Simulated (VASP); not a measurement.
Write the native input for VASP 6.6.1 that does the following.

- Task: single point
- Functional: PBE
- Potentials or basis: VASP PAW PBE potentials, release 64 (Al, B, N)
- Cutoff: 600 eV
- k mesh: 8 × 8 × 8
- Occupations: gaussian, width 0.1 eV
- Spin: collinear spin, ferromagnetic start
- Starting moments: [0.0, 0.0, 0.0, 1.0, 1.0, 1.0] μB
- Dipole correction: no
- Further INCAR settings: ALGO = Normal; EDIFF = 1e-06; NBANDS = 25

The structure of AlB2N3 lies in POSCAR:

```
AlB2N3
1.0
   -1.5394171900      1.5394171900      6.5311939900
    1.5394171900     -1.5394171900      6.5311939900
    1.5394171900      1.5394171900     -6.5311939900
Al B N
1 2 3
Direct
    0.5000000000      0.5000000000      0.0000000000
    0.8333333300      0.8333333300      0.0000000000
    0.1666666700      0.1666666700      0.0000000000
    0.0000000000      0.0000000000      0.0000000000
    0.6666666700      0.6666666700      0.0000000000
    0.3333333300      0.3333333300      0.0000000000
```

One way to write it, as run:

INCAR

```
SYSTEM = AlB2N3
PREC = Accurate
ENCUT = 600
EDIFF = 1E-6
ISMEAR = 0
SIGMA = 0.1
LREAL = .FALSE.
LASPH = .TRUE.
NELM = 200
ALGO = Normal
ISIF = 2
LWAVE = .FALSE.
LCHARG = .TRUE.
ISPIN = 2
MAGMOM = 0 0 0 1 1 1
LORBIT = 11
GGA = PE
LELF = .TRUE.
LVHAR = .TRUE.
NBANDS = 25
GGA_COMPAT = .FALSE.
```

KPOINTS

```
Automatic mesh
0
G
  8 8 8
  0 0 0
```

Potentials or basis: VASP PAW PBE potentials, release 64 (Al, B, N).

Run with:

```bash
$ cat potpaw_PBE.64/Al/POTCAR potpaw_PBE.64/B/POTCAR potpaw_PBE.64/N/POTCAR > POTCAR
$ mpirun -np 1 vasp_std > vasp.out
```

It gave:

The pressure is -51.2 GPa and the largest force is 0.850 eV/Å. The band gap on the k mesh is zero (filled and empty bands overlap) and the net moment is 0.00 μB per cell. The valence electrons inside the program's atomic spheres are Al 0.60; B 1.22; N 3.59, 3.46 (each value once).

Caveat: the cell stands under tension.

Run time: 13 min on 1 thread of Oxide Virtual Turin-like Processor, on a shared host, peak memory 0.58 GiB.
